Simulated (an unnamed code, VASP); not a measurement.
**Si2W in VASP and in the unnamed code**

File POSCAR:

```
Si2W
1.0
    4.6168523800      0.0000000000      0.0000000000
   -2.3084261900      3.9983114500      0.0000000000
    0.0000000000      0.0000000000      6.6532220000
Si W
6 3
Direct
    0.8363740000      0.6727480000      0.5000000000
    0.1636260000      0.8363740000      0.8333333300
    0.6727480000      0.8363740000      0.1666666700
    0.1636260000      0.3272520000      0.5000000000
    0.8363740000      0.1636260000      0.8333333300
    0.3272520000      0.1636260000      0.1666666700
    0.0000000000      0.5000000000      0.1666666700
    0.5000000000      0.5000000000      0.8333333300
    0.5000000000      0.0000000000      0.5000000000
```

Contents of INCAR.step1:

```
PREC = Accurate ; ENCUT = 550
ISMEAR = 0 ; SIGMA = 0.1
LREAL = F ; LASPH = T
NELM = 120 ; NBANDS = 43
GGA = PE ; ALGO = Normal
EDIFF = 1E-5 ; LWAVE = T
LCHARG = F ; GGA_COMPAT = F
```

File INCAR.step2:

```
PREC = Accurate ; ENCUT = 550
EDIFF = 1E-6 ; ISMEAR = 0
SIGMA = 0.1 ; LREAL = F
LASPH = T ; NELM = 120
ALGO = Normal ; ISIF = 2
LWAVE = F ; LCHARG = F
METAGGA = R2SCAN ; LMIXTAU = T
LUSE_VDW = T ; IVDW_NL = 2
BPARAM = 11.95 ; CPARAM = 0.0093
NBANDS = 43 ; ISTART = 1
GGA_COMPAT = F
```

File KPOINTS:

```
Automatic mesh
0
Gamma
  6 6 4
```

Input for the unnamed code:

```yaml
crystal:
  lattice:
    - [4.61685238, 0.0, 0.0]
    - [-2.30842619, 3.99831145, 0.0]
    - [0.0, 0.0, 6.653222]
  atoms:
    - { symbol: Si, position: [0.836374, 0.672748, 0.5] }
    - { symbol: Si, position: [0.163626, 0.836374, 0.83333333] }
    - { symbol: Si, position: [0.672748, 0.836374, 0.16666667] }
    - { symbol: Si, position: [0.163626, 0.327252, 0.5] }
    - { symbol: Si, position: [0.836374, 0.163626, 0.83333333] }
    - { symbol: Si, position: [0.327252, 0.163626, 0.16666667] }
    - { symbol: W, position: [0.0, 0.5, 0.16666667] }
    - { symbol: W, position: [0.5, 0.5, 0.83333333] }
    - { symbol: W, position: [0.5, 0.0, 0.5] }
basis:
  ecutwfc: 500
kpoints:
  mp_grid: { grid: [6, 6, 4] }
hamiltonian:
  xc: r2scan
  dispersion: rvv10
scf:
  occupations: { method: gaussian, width: 0.1 }
output:
  forces: true
  stress: true
  eigenvalues: true
```

Alike in both runs: task single point; functional r2SCAN; dispersion rVV10; k mesh 6 × 6 × 4; occupations gaussian, width 0.1 eV; no spin polarisation.

|  | VASP | unnamed code |
| --- | --- | --- |
| version | VASP 6.6.1 | unnamed code |
| potentials or method | VASP PAW PBE potentials, release 64 (Si, W_sv) | scalar-relativistic, plane waves, PAW |
| plane-wave cutoff (eV) | 550 | 500 |
| valence electrons in the cell | 66 | 66 |

|  | VASP | unnamed code | unnamed code less VASP |
| --- | --- | --- | --- |
| gap on the k mesh at the Fermi level (eV) | 0.13 | 0.13 | -0.003 |
| least direct gap on the mesh (eV) | 0.80 | 0.80 | +0.001 |
| pressure (GPa) | -5.7 | -6.2 | -0.53 |
| traceless stress, the component that is largest in VASP (GPa) | 0.05 | 0.03 | -0.020 |
| rms of the force components (eV/Å) | 0.001 | 0.003 | +0.0022 |

VASP's potentials were made for PBE, not for r2SCAN. Atom by atom the forces differ by 0.004 eV/Å (rms over components).

Neither program's run includes spin-orbit coupling.

Cost of the runs:

|  | VASP | unnamed code |
| --- | --- | --- |
| wall time | not given | 7.2 s |
| run on | 1 core | 4 threads |
| processor | virtual AMD Turin | Intel Xeon Platinum 8259CL (Skylake/Cascade Lake) |
| launch command | `mpirun -np 1 vasp_std > vasp.out` | `dft run input.yaml --threads 4 --pin off --max-ram 10240MiB --backend cpu --events-out ev --progress --plain --runs-dir out` |

Each run was timed once on a host shared with other jobs, which can slow it. A time includes anything else that the run computed. The unnamed code was a development build. These times show the scale of the cost.
